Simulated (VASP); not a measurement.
Crystal: GaP.

```
Ga P
1.0
     1.85753   -5.31510    0.00000
     1.85753    5.31510    0.00000
     0.00000    0.00000    4.10271
Ga P
2 2
Direct
  0.38685 0.61315 0.75000
  0.61315 0.38685 0.25000
  0.85650 0.14350 0.25000
  0.14350 0.85650 0.75000
```

| Item | Value |
| --- | --- |
| Program | VASP 6.6.1 |
| Task | relaxation of cell and atoms |
| Functional | PBEsol |
| Potentials or basis | VASP PAW PBE potentials, release 64 (Ga_d, P) |
| Cutoff | 600 eV |
| k mesh | 6 × 6 × 6 |
| Occupations | fermi-dirac, width 0.03 eV |
| Spin | no spin polarisation |

At the start: pressure -11.7 GPa; volume 20.25 Å³/atom.

Problem. How do energy, volume and symmetry change on relaxing?

Solution. Over 27 steps the energy falls by 334.7 meV/atom and the volume is 17.48 Å³/atom (-13.7 %); space group Cmcm (No. 63, to 0.1 Å) before and after.

The path:
```
step  energy change (eV)  largest force (eV/Å)  pressure (GPa)  volume (Å³)
   1              0.0000                0.5975          -11.66        81.01
   2             -0.7728                0.5640            1.96        64.90
   3             -0.7738                0.5485            1.30        65.33
   4             -0.8775                0.4049            2.32        64.89
   5             -0.8825                0.4974            4.34        64.34
   6             -0.8942                0.4556            3.31        64.60
   7             -0.9535                0.5615           -0.90        67.93
   8             -0.9553                0.5871           -1.58        68.54
   9             -1.0142                0.5737           -1.28        68.73
  10             -1.1623                0.4294           -0.80        69.22
  11             -1.1705                0.5616            1.13        70.00
  12             -1.2307                0.2752           -0.23        69.57
  13             -1.2370                0.3556            0.39        69.70
  14             -1.2898                0.2370           -0.43        70.45
  15             -1.3105                0.1420           -1.05        71.09
  16             -1.3327                0.0865            1.16        69.45
  17             -1.3334                0.0964            0.75        69.70
  18             -1.3361                0.0498           -0.49        70.56
  19             -1.3370                0.0422           -0.07        70.28
  20             -1.3374                0.0408           -0.04        70.21
  21             -1.3379                0.0404            0.02        70.11
  22             -1.3380                0.0428            0.12        69.90
  23             -1.3381                0.0420            0.04        69.99
  24             -1.3384                0.0316            0.01        69.97
  25             -1.3387                0.0102           -0.01        69.93
  26             -1.3387                0.0087           -0.01        69.93
  27             -1.3387                0.0037            0.05        69.91
```

Final structure:
```cif
data_structure
_symmetry_space_group_name_H-M 'P 1'
_symmetry_Int_Tables_number 1
_cell_length_a 6.0638
_cell_length_b 6.0638
_cell_length_c 3.4572
_cell_angle_alpha 90.000
_cell_angle_beta 90.000
_cell_angle_gamma 146.634
_cell_volume 69.91
loop_
_atom_site_label
_atom_site_type_symbol
_atom_site_fract_x
_atom_site_fract_y
_atom_site_fract_z
_atom_site_occupancy
Ga1 Ga 0.33651 0.66349 0.75000 1
Ga2 Ga 0.66349 0.33651 0.25000 1
P1 P 0.88033 0.11967 0.25000 1
P2 P 0.11967 0.88033 0.75000 1
```

Caveat: a cell axis changed by over 15 % at a fixed basis, so the end point is rough; the PAW data sets were made with another functional, which shifts forces and pressure a little.

Run time: the PBEsol cell relaxation behind this (4 atoms in its input) took 25 min of wall time on one MPI rank of AMD EPYC 9R45 (Zen 5). Command: `mpirun -np 1 vasp_std > vasp.out`. The host was shared with other jobs.
